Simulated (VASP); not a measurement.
# InP (P1) in VASP: a series of runs

Runs on InP. Level: PBE. Tasks: single point.

Program: VASP 6.6.1. These are calculated values, not measurements. Logs are shortened: lines on timing, memory, paths and dates and some standing lists are left out, and cuts for length are marked.

## (1) The cell of the first run

The typed cell holds 2 atoms: a = 4.144 Å, b = 4.144 Å, c = 4.144 Å, α = 60.00°, β = 60.00°, γ = 60.00°.

## (2) Single point, PBE

File INCAR:

```
  PREC = Accurate
  ENCUT = 500
  EDIFF = 1E-6
  ISMEAR = 1
  SIGMA = 0.1
  LREAL = False
  LASPH = True
  NELM = 120
  ALGO = Normal
  ISIF = 2
  LWAVE = False
  LCHARG = False
  GGA = PE
  NBANDS = 16
  GGA_COMPAT = False
```

File KPOINTS:

```
Automatic mesh
0
Gamma
  3 3 3
```

File POSCAR:

```
InP
1.0
    0.0000000000      2.9305000000      2.9305000000
    2.9305000000      0.0000000000      2.9305000000
    2.9305000000      2.9305000000      0.0000000000
In P
1 1
Direct
    0.0004768210      0.0002491924     -0.0009063897
    0.2482324512      0.2490762578      0.2533599359
```

Potentials or basis: VASP PAW PBE potentials, release 64 (In_d, P).

Command:

```bash
cat potpaw_PBE.64/In_d/POTCAR potpaw_PBE.64/P/POTCAR > POTCAR
mpirun -np 1 vasp_std > vasp.out
```

OUTCAR:

```text
PREC = Accurate
   ENCUT = 500
   EDIFF = 1E-6
   ISMEAR = 1
   LREAL = False
   LASPH = True
   NELM = 120
   ISIF = 2
   GGA = PE

 ion  position               nearest neighbor table
   1  0.000  0.000  0.999-   2 2.52   2 2.54   2 2.54   2 2.55
   2  0.248  0.249  0.253-   1 2.52   1 2.54   1 2.54   1 2.55

  LATTYP: Found a face centered cubic cell.
 ALAT       =     5.8610000000

  Lattice vectors:

 A1 = (   0.0000000000,   2.9305000000,   2.9305000000)
 A2 = (   2.9305000000,   0.0000000000,   2.9305000000)
 A3 = (   2.9305000000,   2.9305000000,   0.0000000000)

Analysis of symmetry for initial positions (statically):
=====================================================================
 Subroutine PRICEL returns:
 Original cell was already a primitive cell.

 Routine SETGRP: Setting up the symmetry group for a
 face centered cubic supercell.

 Subroutine GETGRP returns: Found  1 space group operations
 (whereof  1 operations were pure point group operations)
 out of a pool of 48 trial point group operations.

The static configuration has the point symmetry C_1 .

Analysis of symmetry for dynamics (positions and initial velocities):
=====================================================================
 Subroutine PRICEL returns:
 Original cell was already a primitive cell.

 Routine SETGRP: Setting up the symmetry group for a
 face centered cubic supercell.

 Subroutine GETGRP returns: Found  1 space group operations
 (whereof  1 operations were pure point group operations)
 out of a pool of 48 trial point group operations.

The dynamic configuration has the point symmetry C_1 .

 Subroutine INISYM returns: Found  1 space group operations
 (whereof  1 operations are pure point group operations),
 and found     1 'primitive' translations

----------------------------------------------------------------------------------------

                                     Primitive cell

  volume of cell :      50.3333

  direct lattice vectors                    reciprocal lattice vectors
     0.000000000  2.930500000  2.930500000    -0.170619348  0.170619348  0.170619348
     2.930500000  0.000000000  2.930500000     0.170619348 -0.170619348  0.170619348
     2.930500000  2.930500000  0.000000000     0.170619348  0.170619348 -0.170619348

  length of vectors
     4.144352845  4.144352845  4.144352845     0.295521380  0.295521380  0.295521380

  position of ions in fractional coordinates (direct lattice)
     0.000476821  0.000249192  0.999093610
     0.248232451  0.249076258  0.253359936

  ion indices of the primitive-cell ions
   primitive index   ion index
                 1           1
                 2           2

----------------------------------------------------------------------------------------

 KPOINTS: Automatic mesh

Automatic generation of k-mesh.
 Grid dimensions read from file:
 generate k-points for:    3    3    3

 Generating k-lattice:

  Cartesian coordinates                     Fractional coordinates (reciprocal lattice)
    -0.056873116  0.056873116  0.056873116     0.333333333  0.000000000  0.000000000
     0.056873116 -0.056873116  0.056873116     0.000000000  0.333333333  0.000000000
     0.056873116  0.056873116 -0.056873116     0.000000000  0.000000000  0.333333333

  Length of vectors
     0.098507127  0.098507127  0.098507127

  Shift w.r.t. Gamma in fractional coordinates (k-lattice)
     0.000000000  0.000000000  0.000000000

 Subroutine IBZKPT returns following result:
 ===========================================

 Found     14 irreducible k-points:

 Following reciprocal coordinates:
            Coordinates               Weight
  0.000000  0.000000  0.000000      1.000000
  0.333333  0.000000  0.000000      2.000000
  0.000000  0.333333  0.000000      2.000000
  0.000000  0.000000  0.333333      2.000000
  0.333333  0.333333  0.333333      2.000000
  0.333333  0.333333  0.000000      2.000000
  0.000000  0.333333  0.333333      2.000000
  0.333333  0.000000  0.333333      2.000000
 -0.333333  0.333333  0.000000      2.000000
  0.000000 -0.333333  0.333333      2.000000
  0.333333  0.000000 -0.333333      2.000000
  0.333333  0.333333 -0.333333      2.000000
 -0.333333  0.333333 -0.333333      2.000000
  0.333333 -0.333333 -0.333333      2.000000
   k-points           NKPTS =     14   k-points in BZ     NKDIM =     14   number of bands    NBANDS=     16
   number of dos      NEDOS =    301   number of ions     NIONS =      2
   total plane-waves  NPLWV =  27000
   dimension x,y,z NGX =    30 NGY =   30 NGZ =   30
   dimension x,y,z NGXF=    60 NGYF=   60 NGZF=   60
   ions per type =               1   1
   NGX,Y,Z   is equivalent  to a cutoff of  12.03, 12.03, 12.03 a.u.
   NGXF,Y,Z  is equivalent  to a cutoff of  24.07, 24.07, 24.07 a.u.
 SYSTEM =  unknown system
   PREC   = accura    normal or accurate (medium, high low for compatibility)
   ISTART =      0    job   : 0-new  1-cont  2-samecut
   ICHARG =      2    charge: 1-file 2-atom 10-const
   ISPIN  =      1    spin polarized calculation?
   LNONCOLLINEAR =      F non collinear calculations
   LSORBIT =      F    spin-orbit coupling
   LASPH  =      T    aspherical Exc in radial PAW
   ENCUT  =  500.0 eV  36.75 Ry    6.06 a.u.   7.56  7.56  7.56*2*pi/ulx,y,z
   NELM   =    120;   NELMIN=  2; NELMDL= -5     # of ELM steps
   EDIFF  = 0.1E-05   stopping-criterion for ELM
   LREAL  =      F    real-space projection
   EDIFFG = 0.1E-04   stopping-criterion for IOM
   NSW    =      0    number of steps for IOM
   IBRION =     -1    ionic relax: 0-MD 1-quasi-New 2-CG
   NFREE  =      0    steps in history (QN), initial steepest desc. (CG)
   ISIF   =      2    stress and relaxation
   ISYM   =      2    0-nonsym 1-usesym 2-fastsym
   POTIM  = 0.5000    time-step for ionic-motion
   TEBEG  =    0.0;   TEEND  =   0.0 temperature during run
   PSTRESS=    0.0 pullay stress
   NELECT =      18.0000    total number of electrons
   NUPDOWN=      -1.0000    fix difference up-down
   EMIN   =  10.00;   EMAX   =-10.00  energy-range for DOS
   EFERMI =   0.00;   METHOD = LEGACY
   ISMEAR =     1;   SIGMA  =   0.10  broadening in eV -4-tet -1-fermi 0-gaus
   EFERMI_NEDOS =   21; number of points for ismear=-14 and -15
   IALGO  =     38    algorithm
   IMIX   =      4    mixing-type and parameters
     AMIX     =   0.40;   BMIX     =  1.00
     AMIX_MAG =   1.60;   BMIX_MAG =  1.00
  volume/ion in A,a.u.               =      25.17       169.83
  Fermi-wavevector in a.u.,A,eV,Ry     =   1.162021  2.195901 18.371846  1.350293
  Thomas-Fermi vector in A             =   2.298587
   LORBIT       =      0    0 simple, 1 ext, 2 COOP (PROOUT), +10 PAW based schemes
   GGA     = PE    functional components
   LHFCALC =     F    Hartree Fock is set to
   AEXX    =    0.0000 exact exchange contribution
   IVDW    =     0    specifies the selected vdW correction
   LEPSILON=     F    determine dielectric tensor
   LRPA    =     F    only Hartree local field effects (RPA)
 non-spin polarized calculation
 Methfessel and Paxton  Order N= 1 SIGMA  =   0.10
  energy-cutoff  :      500.00
  volume of cell :       50.33
 maximum number of plane-waves:      1283
 NGX is ok and might be reduce to    30
   NGX = 15   NGY = 15   NGZ = 15

 number of electron      18.0000008 magnetization

 Free energy of the ion-electron system (eV)
  ---------------------------------------------------
  ext. energy  EPLUGINS =         0.00000000
  ---------------------------------------------------
  free energy    TOTEN  =        -7.98210796 eV

  energy without entropy =       -7.98279569  energy(sigma->0) =       -7.98233720

 E-fermi :   5.4045     XC(G=0):  -9.2250

 val. band max:        5.3312257598   @ k =   0.0000   0.0000   0.0000
 cond. band min:       5.9893531549   @ k =   0.0000   0.0000   0.0000
 fundamental gap:      0.6581273951
 Fermi energy:         5.4045198281

 k-point     1 :       0.0000    0.0000    0.0000
  band No.  band energies     occupation
      1      -9.0070      2.00000
      2      -9.0026      2.00000
      3      -9.0019      2.00000
      4      -8.8577      2.00000
      5      -8.8577      2.00000
      6      -6.2196      2.00000
[... 8 lines left out ...]
     15      14.6950      0.00000
     16      14.6950      0.00000

 k-point     2 :       0.3333    0.0000    0.0000
  band No.  band energies     occupation
      1      -9.0883      2.00000
      2      -8.9745      2.00000
      3      -8.9719      2.00000
      4      -8.8506      2.00000
      5      -8.8505      2.00000
      6      -5.0975      2.00000
[... 8 lines left out ...]
     15      14.3425      0.00000
     16      14.3695      0.00000

 k-point     3 :       0.0000    0.3333    0.0000
  band No.  band energies     occupation
      1      -9.0886      2.00000
      2      -8.9742      2.00000
      3      -8.9713      2.00000
      4      -8.8506      2.00000
      5      -8.8505      2.00000
      6      -5.0961      2.00000
[... 8 lines left out ...]
     15      14.3378      0.00000
     16      14.3682      0.00000

 k-point     4 :       0.0000    0.0000    0.3333
  band No.  band energies     occupation
      1      -9.0910      2.00000
      2      -8.9705      2.00000
      3      -8.9700      2.00000
      4      -8.8505      2.00000
      5      -8.8505      2.00000
      6      -5.0888      2.00000
[... 8 lines left out ...]
     15      14.3332      0.00000
     16      14.3397      0.00000

 k-point     5 :       0.3333    0.3333    0.3333
  band No.  band energies     occupation
      1      -9.0887      2.00000
      2      -8.9741      2.00000
      3      -8.9712      2.00000
      4      -8.8506      2.00000
      5      -8.8504      2.00000
      6      -5.0957      2.00000
[... 8 lines left out ...]
     15      14.3366      0.00000
     16      14.3675      0.00000

 k-point     6 :       0.3333    0.3333    0.0000
  band No.  band energies     occupation
      1      -9.1423      2.00000
      2      -8.9289      2.00000
      3      -8.9254      2.00000
      4      -8.8941      2.00000
      5      -8.8315      2.00000
      6      -4.7118      2.00000
[... 8 lines left out ...]
     15      15.5803      0.00000
     16      18.6296      0.00000

 k-point     7 :       0.0000    0.3333    0.3333
  band No.  band energies     occupation
      1      -9.1423      2.00000
      2      -8.9287      2.00000
      3      -8.9256      2.00000
      4      -8.8941      2.00000
      5      -8.8315      2.00000
      6      -4.7118      2.00000
[... 8 lines left out ...]
     15      15.5804      0.00000
     16      18.6295      0.00000

 k-point     8 :       0.3333    0.0000    0.3333
  band No.  band energies     occupation
      1      -9.1423      2.00000
      2      -8.9283      2.00000
      3      -8.9260      2.00000
      4      -8.8941      2.00000
      5      -8.8316      2.00000
      6      -4.7118      2.00000
[... 8 lines left out ...]
     15      15.5805      0.00000
     16      18.6294      0.00000

 k-point     9 :      -0.3333    0.3333    0.0000
  band No.  band energies     occupation
      1      -9.1385      2.00000
      2      -8.9432      2.00000
      3      -8.9270      2.00000
      4      -8.8712      2.00000
      5      -8.8455      2.00000
      6      -3.9746      2.00000
[... 8 lines left out ...]
     15      14.4593      0.00000
     16      18.4263      0.00000

 k-point    10 :       0.0000   -0.3333    0.3333
  band No.  band energies     occupation
      1      -9.1383      2.00000
      2      -8.9449      2.00000
      3      -8.9237      2.00000
      4      -8.8713      2.00000
      5      -8.8457      2.00000
      6      -3.9633      2.00000
[... 8 lines left out ...]
     15      14.4797      0.00000
     16      18.4233      0.00000

 k-point    11 :       0.3333    0.0000   -0.3333
  band No.  band energies     occupation
      1      -9.1384      2.00000
      2      -8.9446      2.00000
      3      -8.9241      2.00000
      4      -8.8713      2.00000
      5      -8.8457      2.00000
      6      -3.9651      2.00000
[... 8 lines left out ...]
     15      14.4763      0.00000
     16      18.4237      0.00000

 k-point    12 :       0.3333    0.3333   -0.3333
  band No.  band energies     occupation
      1      -9.1383      2.00000
      2      -8.9449      2.00000
      3      -8.9236      2.00000
      4      -8.8713      2.00000
      5      -8.8457      2.00000
      6      -3.9628      2.00000
[... 8 lines left out ...]
     15      14.4807      0.00000
     16      18.4232      0.00000

 k-point    13 :      -0.3333    0.3333   -0.3333
  band No.  band energies     occupation
      1      -9.1384      2.00000
      2      -8.9435      2.00000
      3      -8.9264      2.00000
      4      -8.8712      2.00000
      5      -8.8456      2.00000
      6      -3.9722      2.00000
[... 8 lines left out ...]
     15      14.4638      0.00000
     16      18.4254      0.00000

 k-point    14 :       0.3333   -0.3333   -0.3333
  band No.  band energies     occupation
      1      -9.1384      2.00000
      2      -8.9433      2.00000
      3      -8.9268      2.00000
      4      -8.8712      2.00000
      5      -8.8456      2.00000
      6      -3.9740      2.00000
[... 8 lines left out ...]
     15      14.4603      0.00000
     16      18.4261      0.00000

------------------------ aborting loop because EDIFF is reached ----------------------------------------

  FORCE on cell =-STRESS in cart. coord.  units (eV):
  Direction    XX          YY          ZZ          XY          YZ          ZX
  --------------------------------------------------------------------------------------
  -------------------------------------------------------------------------------------
  Total        1.3033541      1.3022637      1.3037428      0.0898046     -0.0813001     -0.0532929
  in kB       41.4875528     41.4528460     41.4999269      2.8586032     -2.5878940     -1.6963875
  external PRESSURE =      41.4801085 kB  Pullay stress =       0.0000000 kB

 VOLUME and BASIS-vectors are now :
 -----------------------------------------------------------------------------
  energy-cutoff  :      500.00
  volume of cell :       50.33
      direct lattice vectors                 reciprocal lattice vectors
     0.000000000  2.930500000  2.930500000    -0.170619348  0.170619348  0.170619348
     2.930500000  0.000000000  2.930500000     0.170619348 -0.170619348  0.170619348
     2.930500000  2.930500000  0.000000000     0.170619348  0.170619348 -0.170619348

 POSITION                                       TOTAL-FORCE (eV/Angst)
 -----------------------------------------------------------------------------------
      2.92857      2.92924      0.00213         0.072041      0.049786     -0.078974
      1.47239      1.46992      1.45736        -0.072041     -0.049786      0.078974
 -----------------------------------------------------------------------------------
    total drift:                                0.000135      0.000095     -0.000154

  FREE ENERGIE OF THE ION-ELECTRON SYSTEM (eV)
  ---------------------------------------------------
  free  energy   TOTEN  =        -7.9821079606 eV

  energy  without entropy=       -7.9827956898  energy(sigma->0) =       -7.98233720
```

Wall time 8.3 s (1 thread of Intel Xeon 6975P-C (Granite Rapids), shared host); peak memory 0.16 GiB.

What came out:

| Quantity | Value |
| --- | --- |
| Free energy | -7.9821 eV |
| Pressure | 4.1 GPa |
| Largest force | 0.118 eV/Å |
| Band gap on the k mesh | 0.66 eV, direct |

Forces on the atoms (eV/Å):
```
In   0.072  0.050 -0.079
P   -0.072 -0.050  0.079
```

Caveat: the k points lie up to 0.62 Å⁻¹ apart; spin-orbit coupling is left out, which moves the levels of the heavy elements.

## (3) Single point, PBE

File INCAR:

```
SYSTEM = InP
  PREC = Accurate
  ENCUT = 500
  EDIFF = 1E-6
  ISMEAR = 1
  SIGMA = 0.1
  LREAL = .FALSE.
  LASPH = .TRUE.
  NELM = 120
  ALGO = Normal
  ISIF = 2
  LWAVE = .FALSE.
  LCHARG = .FALSE.
  GGA = PE
  NBANDS = 16
  GGA_COMPAT = .FALSE.
```

File KPOINTS:

```
regular mesh
0
G
  3 3 3
  0 0 0
```

File POSCAR:

```
InP
1.0
    0.0000000000      2.9305000000      2.9305000000
    2.9305000000      0.0000000000      2.9305000000
    2.9305000000      2.9305000000      0.0000000000
In P
1 1
Direct
    0.0009472240      0.0004949117     -0.0018003235
    0.2464886822      0.2481653806      0.2566737128
```

Potentials or basis: VASP PAW PBE potentials, release 64 (In_d, P).

Command:

```bash
cat potpaw_PBE.64/In_d/POTCAR potpaw_PBE.64/P/POTCAR > POTCAR
mpirun -np 1 vasp_std > vasp.out
```

It took 8.7 s on 1 thread of Intel Xeon 6975P-C (Granite Rapids), shared host; peak memory 0.16 GiB.

It converged, with:

```yaml
Free_energy: -7.9794 eV
Pressure: 4.2 GPa
Largest_force: 0.253 eV/Å
Band_gap_on_the_k_mesh: 0.64 eV, direct
```

Forces in eV/Å, atoms in the order of the input:
```
In   0.154  0.110 -0.168
P   -0.154 -0.110  0.168
```

Stress tensor (GPa, compression positive):
```
 4.17  0.56 -0.34
 0.56  4.16 -0.50
-0.34 -0.50  4.17
```

Levels at points of the mesh, in eV from the valence-band top:
```tsv
k point	band 6	band 7	band 8	band 9	band 10	band 11	band 12	band 13
(0.00, 0.00, 0.00)	-11.57	-0.10	-0.02	0.00	0.64	3.94	3.95	4.01
```

Caveat: the k points lie up to 0.62 Å⁻¹ apart; spin-orbit coupling is left out, which moves the levels of the heavy elements.

(Part 1 of 2 ends here.)
